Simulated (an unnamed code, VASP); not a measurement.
## Two plane-wave programs on FeO

File INCAR:

```
SYSTEM = FeO
  PREC = Accurate
  ENCUT = 700
  EDIFF = 1E-6
  ISMEAR = -1
  SIGMA = 0.05
  LREAL = .False.
  LASPH = .True.
  NELM = 200
  ALGO = Normal
  ISIF = 2
  LWAVE = .False.
  LCHARG = .True.
  ISPIN = 2
  MAGMOM = 3 0
  LORBIT = 11
  LMAXMIX = 4
  GGA = PS
  IVDW = 13
  LELF = .True.
  LVHAR = .True.
  NBANDS = 22
  GGA_COMPAT = .False.
```

KPOINTS

```
regular mesh
0
Gamma
  11 11 11
  0 0 0
```

Contents of POSCAR:

```
FeO
1.0
    0.0000000000      2.1554000000      2.1554000000
    2.1554000000      0.0000000000      2.1554000000
    2.1554000000      2.1554000000      0.0000000000
Fe O
1 1
Direct
    0.0000000000      0.0000000000      0.0000000000
    0.5000000000      0.5000000000      0.5000000000
```

input.yaml

```yaml
crystal:
  lattice:
    - [0.0, 2.1554, 2.1554]
    - [2.1554, 0.0, 2.1554]
    - [2.1554, 2.1554, 0.0]
  atoms:
    - { symbol: Fe, position: [0.0, 0.0, 0.0], spin: 3.0 }
    - { symbol: O, position: [0.5, 0.5, 0.5] }
hamiltonian:
  xc: pbesol
  pseudopotentials: { kind: paw }
  dispersion: d4
magnetization:
  spin_polarized: true
kpoints:
  mp_grid: { grid: [11, 11, 11] }
scf:
  occupations: { method: fermi_dirac, width: 0.05 }
output:
  forces: true
  stress: true
  eigenvalues: true
```

Alike in both runs: task single point; functional PBEsol; dispersion D4; k mesh 11 × 11 × 11; occupations fermi-dirac, width 0.05 eV; collinear spin.

|  | VASP | unnamed code |
| --- | --- | --- |
| version | VASP 6.6.1 | unnamed code |
| potentials or method | VASP PAW PBE potentials, release 64 (Fe_sv, O) | unnamed-code PAW |
| plane-wave cutoff (eV) | 700 | 420 |
| valence electrons in the cell | 22 | 22 |

The unnamed code gave:

- gap on the k mesh at the Fermi level (eV): none
- pressure (GPa): -11.1
- net moment per atom (μB): 2.00
- size of the moment on the site where the two differ most (μB): 3.44

Problem. Which values does VASP return?

Solution. gap on the k mesh at the Fermi level (eV): none; pressure (GPa): -12.1; net moment per atom (μB): 2.00; size of the moment on the site where the two differ most (μB): 3.47.

VASP's potentials were made for PBE, not for PBEsol. Site moments also hang on the region over which each program counts them. A gap of «none» marks a metal or a gap that the smearing closes.

Run times:

- unnamed code: 2 s of wall time on 2 threads of an Arm Neoverse V2, started by `dft run input.yaml --threads 2 --pin off --max-ram 5120MiB --backend cpu --events-out ev --progress --plain --runs-dir out`.

Each time is that of a single run on a host shared with other jobs, which can slow it. A run may also have computed things that aren't shown. The unnamed code was a development build.
